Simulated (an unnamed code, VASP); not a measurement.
# One calculation of Ba, two programs

```xyz
4
Lattice="4.4921 0.0000 0.0000 -2.2460 3.8902 0.0000 0.0000 0.0000 14.6709" Properties=species:S:1:pos:R:3 pbc="T T T"
Ba    0.0000    0.0000    0.0000
Ba    0.0000    0.0000    7.3355
Ba    0.0000    2.5935   11.0032
Ba    2.2460    1.2967    3.6677
```

Alike in both runs: functional PBE; k mesh 12 × 12 × 4; occupations gaussian, width 0.1 eV; no spin polarisation.

The unnamed code relaxed the structure, and its values are those at the end. VASP's run is a single point on that final structure, the one shown.

|  | VASP | unnamed code |
| --- | --- | --- |
| version | VASP 6.6.1 | unnamed code |
| potentials or method | VASP PAW PBE potentials, release 64 (Ba_sv) | scalar-relativistic, plane waves, PAW |
| plane-wave cutoff (eV) | 520 | 420 |
| valence electrons in the cell | 40 | 40 |

```csv
,VASP,unnamed code,unnamed code less VASP
gap on the k mesh at the Fermi level (eV),none,none,-
pressure (GPa),0.0,0.0,-0.05
```

A gap of «none» marks a metal or a gap that the smearing closes. The functional is the same, so the differences come from potentials, cutoffs and numerics.

Spin-orbit coupling is off throughout.
